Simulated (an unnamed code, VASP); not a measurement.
## H2Os: VASP beside the unnamed code

```
H Os
1.0
     2.56685    0.00000    0.00000
     0.00000    2.56685    0.00000
     0.00000    0.00000    3.52815
H Os
2 1
Cartesian
  1.2834 1.2834 1.7641
  0.0000 0.0000 1.7641
  0.0000 0.0000 0.0000
```

Alike in both runs: functional PBE; k mesh 8 × 8 × 4; occupations gaussian, width 0.1 eV; no spin polarisation.

The unnamed code relaxed the structure, and its values are those at the end. VASP's run is a single point on that final structure, the one shown.

|  | VASP | unnamed code |
| --- | --- | --- |
| version | VASP 6.6.1 | unnamed code |
| potentials or method | VASP PAW PBE potentials, release 64 (H, Os) | scalar-relativistic, plane waves, PAW |
| plane-wave cutoff (eV) | 520 | 420 |
| valence electrons in the cell | 10 | 18 |

VASP gave:

```
gap on the k mesh at the Fermi level (eV) : none
pressure (GPa)                            : 0.3
```

What did the unnamed code give for the same quantities?

gap on the k mesh at the Fermi level (eV): none; pressure (GPa): 0.1.

A gap of «none» marks a metal or a gap that the smearing closes. VASP's potentials hold 10 valence electrons a cell and the unnamed code's 18, so a difference there can come from the potentials and not from the codes.

The k mesh is coarse, so the values compare programs but aren't converged. Neither program's run includes spin-orbit coupling.

How long it took:

|  | VASP | unnamed code |
| --- | --- | --- |
| wall time | not given | 6.4 s |
| run on | 1 core | 1 thread |
| processor | Intel Xeon 6975P-C (Granite Rapids) | Arm Neoverse V2 |
| launch command | `mpirun -np 1 vasp_std > vasp.out` | `dft run input.yaml --threads 1 --pin off --max-ram 2560MiB --backend cpu --events-out ev --progress --plain --runs-dir out` |

Each run was timed once on a shared host, so it is rough. The unnamed code's time covers its whole relaxation, of 7 steps. The unnamed code was a development build.
